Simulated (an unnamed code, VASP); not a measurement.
## CdTe: VASP beside the unnamed code

```
Cd Te
1.0
     4.62403    0.00000    0.00000
    -2.31201    4.00452    0.00000
     0.00000    0.00000   10.50007
Cd Te
3 3
Direct
  0.50003 0.00000 0.33333
  0.00000 0.50003 0.66667
  0.49997 0.49997 0.00000
  0.50004 0.00000 0.83333
  0.00000 0.50004 0.16667
  0.49996 0.49996 0.50000
```

Alike in both runs: functional LDA; k mesh 9 × 9 × 4; occupations gaussian, width 0.1 eV; no spin polarisation.

The unnamed code relaxed the structure, and its values are those at the end. VASP's run is a single point on that final structure, the one shown.

```csv
,VASP,unnamed code
version,VASP 6.6.1,unnamed code
potentials or method,"VASP PAW LDA potentials, release 64 (Cd, Te), cutoff 500 eV","scalar-relativistic, plane waves, PAW"
valence electrons in the cell,54,108
```

```csv
,VASP,unnamed code,unnamed code less VASP
gap on the k mesh at the Fermi level (eV),none,none,-
pressure (GPa),-4.0,-4.2,-0.18
```

The unnamed code warns that its potentials were made for another functional, while VASP's fit it. LDA's correlation is that of Perdew and Zunger in VASP and of Perdew and Wang (1992) in the unnamed code. A gap of «none» marks a metal or a gap that the smearing closes. VASP's potentials hold 54 valence electrons a cell and the unnamed code's 108, so a difference there can come from the potentials and not from the codes. The unnamed code's warnings: stress scf threshold loose.

Spin-orbit coupling is off throughout.

Run times:

|  | VASP | unnamed code |
| --- | --- | --- |
| wall time | not given | 56 s |
| run on | 1 core | 4 threads |
| processor | Intel Xeon 8259CL | Intel Xeon Platinum 8375C (Ice Lake) |
| launch command | `mpirun -np 1 vasp_std > vasp.out` | `dft run input.yaml --threads 4 --pin off --max-ram 10240MiB --backend cpu --events-out ev --progress --plain --runs-dir out` |

Each time is that of a single run on a shared host, so it is rough. The unnamed code's time covers its whole relaxation, of 6 steps. The unnamed code was a development build. These times show the scale of the cost.
